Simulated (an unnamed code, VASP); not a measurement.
# One calculation of WSe2, two programs

```
W Se
1.0
     3.18241    0.00000    0.00000
    -1.59120    2.75604    0.00000
     0.00000    0.00000   12.23079
W Se
2 4
Direct
  0.66667 0.33333 0.24996
  0.33333 0.66667 0.75004
  0.33333 0.66667 0.38844
  0.66667 0.33333 0.88851
  0.33333 0.66667 0.11149
  0.66667 0.33333 0.61156
```

Change from the starting cell: equal strain along all axes, cell held, atoms relaxed: -1.5 %.

Alike in both runs: functional PBEsol; dispersion D3(BJ); k mesh 12 × 12 × 4; occupations gaussian, width 0.02 eV; no spin polarisation.

The unnamed code relaxed the structure, and its values are those at the end. VASP's run is a single point on that final structure, the one shown.

|  | VASP | unnamed code |
| --- | --- | --- |
| version | VASP 6.6.1 | unnamed code |
| potentials or method | VASP PAW PBE potentials, release 64 (W_sv, Se) | scalar-relativistic, plane waves, PAW |
| plane-wave cutoff (eV) | 520 | 420 |
| valence electrons in the cell | 52 | 92 |

The unnamed code gave:

* gap on the k mesh at the Fermi level (eV): 0.59
* least direct gap on the mesh (eV): 1.40
* pressure (GPa): 4.1
* rms of the force components (eV/Å): 0.001

Question: Which values does VASP return?

Answer: gap on the k mesh at the Fermi level (eV): 0.59; least direct gap on the mesh (eV): 1.39; pressure (GPa): 4.6; rms of the force components (eV/Å): 0.033.

VASP's potentials were made for PBE, not for PBEsol. VASP's potentials hold 52 valence electrons a cell and the unnamed code's 92, so a difference there can come from the potentials and not from the codes. The unnamed code's warnings: stress scf threshold loose.

Spin-orbit coupling is off throughout.

Cost of the runs:

|  | unnamed code | VASP |
| --- | --- | --- |
| wall time | 45 s | not given |
| run on | 1 thread | 1 core |
| processor | Intel Xeon 6975P-C (Granite Rapids) | Intel Xeon 8259CL |
| launch command | `dft run input.yaml --threads 1 --pin off --max-ram 2560MiB --backend cpu --events-out ev --progress --plain --runs-dir out` | `mpirun -np 1 vasp_std > vasp.out` |

Each time is that of a single run on a host shared with other jobs, which can slow it. The unnamed code's time covers its whole relaxation, of 5 steps. The unnamed code was a development build.
